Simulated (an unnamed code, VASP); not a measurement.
BAs: VASP beside the unnamed code

The input POSCAR:

```
BAs
1.0
    0.0000000000      2.3918676041      2.4875423082
    2.3918676041      0.0000000000      2.4875423082
    2.3918676041      2.3918676041      0.0000000000
B As
1 1
Direct
    0.0000000000      0.0000000000      0.0000000000
    0.2500000000      0.2500000000      0.2500000000
```

Contents of INCAR.step1:

```
SYSTEM = BAs
  PREC = Accurate
  ENCUT = 520
  ISMEAR = -1
  SIGMA = 0.02
  LREAL = .False.
  LASPH = .True.
  NELM = 150
  LNONCOLLINEAR = .True.
  MAGMOM = 0 0 0 0 0 0
  LSORBIT = .True.
  GGA_COMPAT = .False.
  NBANDS = 20
  GGA = PE
  ALGO = Normal
  EDIFF = 1E-4
  LWAVE = .True.
  LCHARG = .False.
```

The input INCAR.step2:

```
SYSTEM = BAs
  PREC = Accurate
  ENCUT = 520
  EDIFF = 1E-7
  ISMEAR = -1
  SIGMA = 0.02
  LREAL = .False.
  LASPH = .True.
  NELM = 150
  ALGO = Normal
  ISIF = 2
  LWAVE = .False.
  LCHARG = .False.
  LNONCOLLINEAR = .True.
  MAGMOM = 0 0 0 0 0 0
  LORBIT = 11
  LSORBIT = .True.
  GGA_COMPAT = .False.
  LORBMOM = .True.
  METAGGA = R2SCAN
  LMIXTAU = .True.
  NBANDS = 20
  ISTART = 1
```

KPOINTS

```
Automatic mesh
0
Gamma
  10 10 10
  0 0 0
```

Input for the unnamed code:

```yaml
crystal:
  lattice:
    - [0.0, 2.3918676041, 2.4875423082]
    - [2.3918676041, 0.0, 2.4875423082]
    - [2.3918676041, 2.3918676041, 0.0]
  atoms:
    - { symbol: B, position: [0.0, 0.0, 0.0] }
    - { symbol: As, position: [0.25, 0.25, 0.25] }
kpoints:
  mp_grid: { grid: [10, 10, 10] }
  band_path:
    path:
      - [0.0, 0.0, 0.0]
      - [-0.5, -0.5, 0.0]
      - [-0.375, -0.375, 0.25]
      - [-0.375, 0.0, 0.375]
      - [0.0, 0.0, 0.5]
      - [-0.5, -0.25, 0.25]
      - [0.0, 0.395833, 0.395833]
    npoints: 1
hamiltonian:
  xc: r2scan
scf:
  occupations: { method: fermi_dirac, width: 0.02 }
  n_extra_bands: 8
magnetization:
  noncollinear: true
  spin_orbit: true
output:
  forces: true
  stress: true
  eigenvalues: true
```

Change from the starting cell: uniaxial_z strain +4.0%.

Alike in both runs: task single point; functional r2SCAN; k mesh 10 × 10 × 10; occupations fermi-dirac, width 0.02 eV; non-collinear spin, spin-orbit coupling.

|  | VASP | unnamed code |
| --- | --- | --- |
| version | VASP 6.6.1 | unnamed code |
| potentials or method | VASP PAW PBE potentials, release 64 (B, As) | plane waves, PAW |
| plane-wave cutoff (eV) | 520 | 500 |
| valence electrons in the cell | 8 | 18 |

The unnamed code gave:

```
pressure (GPa)                                                : -5.1
traceless stress, the component that is largest in VASP (GPa) : -5.91
```

Which values does VASP return?

Pressure (GPa): -4.9; traceless stress, the component that is largest in VASP (GPa): -5.91.

VASP's potentials were made for PBE, not for r2SCAN. With one functional, cell and mesh, what is left measures potentials, basis and numerics. VASP's potentials hold 8 valence electrons a cell and the unnamed code's 18, so a difference there can come from the potentials and not from the codes.

Time and hardware:

|  | VASP | unnamed code |
| --- | --- | --- |
| wall time | not given | 6.5 s |
| run on | 1 core | 2 threads |
| processor | Intel Xeon Platinum 8259CL (Skylake/Cascade Lake) | AMD EPYC 7R13 (Zen 3) |
| GPUs | none | 1 NVIDIA H100 GPU |
| launch command | `mpirun -np 1 vasp_ncl > vasp.out` | not recorded |

Each time is that of a single run on a shared host, so it is rough. A run may also have computed things that aren't shown. The unnamed code was a development build. These times show the scale of the cost.
